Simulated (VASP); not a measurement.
A run of VASP 6.6.1:

The input POSCAR:

```
CaCd3F8
1.0
    3.8216626725     -5.4017712101      0.0000000000
    3.8216626725      5.4017712101      0.0000000000
    0.0000000000      0.0000000000      3.8173613037
Cd F Ca
3 8 1
Direct
    0.0000000000      0.5000000000      0.0000000000
    0.5000000000      0.5000000000      0.5000000000
    0.5000000000      0.0000000000      0.0000000000
    0.3759955432      0.1256797814      0.5000000000
    0.1256797814      0.3759955432      0.5000000000
    0.8743623526      0.1256376474      0.0000000000
    0.6248468183      0.3751531817      0.0000000000
    0.3751531817      0.6248468183      0.0000000000
    0.1256376474      0.8743623526      0.0000000000
    0.8743202186      0.6240044568      0.5000000000
    0.6240044568      0.8743202186      0.5000000000
    0.0000000000      0.0000000000      0.5000000000
```

The input INCAR.step1:

```
PREC     = Accurate       # precision mode
ENCUT    = 520            # plane-wave cutoff, eV
EDIFF    = 1E-5           # SCF threshold, eV
ISMEAR   = 0              # smearing method
SIGMA    = 0.01           # smearing width, eV
LREAL    = F              # projectors in reciprocal space
LASPH    = T              # aspherical terms in the spheres
NELM     = 60             # most SCF steps
ALGO     = Normal         # electronic algorithm
ISIF     = 2              # what is computed and relaxed
LWAVE    = T              # write WAVECAR
LCHARG   = F              # write CHGCAR
GGA      = PE             # functional
NBANDS   = 63             # bands
LUSENCCL = F
```

File INCAR.step2:

```
PREC     = Accurate       # precision mode
ENCUT    = 520            # plane-wave cutoff, eV
EDIFF    = 1E-7           # SCF threshold, eV
ISMEAR   = 0              # smearing method
SIGMA    = 0.01           # smearing width, eV
LREAL    = F              # projectors in reciprocal space
LASPH    = T              # aspherical terms in the spheres
NELM     = 60             # most SCF steps
ALGO     = Normal         # electronic algorithm
ISIF     = 2              # what is computed and relaxed
LWAVE    = F              # write WAVECAR
LCHARG   = F              # write CHGCAR
GGA      = PE             # functional
LHFCALC  = T              # exact exchange
HFSCREEN = 0.2079         # screening, 1/A
PRECFOCK = Fast         
ISTART   = 1            
NBANDS   = 63             # bands
LUSENCCL = F
```

File KPOINTS:

```
Automatic mesh
0
Gamma
  2 2 4
```

Potentials or basis: VASP PAW PBE potentials, release 64 (Cd, F, Ca_sv).

Command:

```sh
$ cat potpaw_PBE.64/Cd/POTCAR potpaw_PBE.64/F/POTCAR potpaw_PBE.64/Ca_sv/POTCAR > POTCAR
$ cp INCAR.step1 INCAR
$ mpirun -np 1 vasp_std > vasp.out
$ cp INCAR.step2 INCAR
$ mpirun -np 1 vasp_std > vasp.out
```

Hardware: 1 × NVIDIA H100 80GB with 1 thread of Intel Xeon 8481C (shared host).

Task: How long does it take, and how much memory?

Result: Run time: 3.6 min on 1 × NVIDIA H100 80GB with 1 thread of Intel Xeon 8481C, on a shared host, peak memory 1.1 GiB. Counts: k points 9.
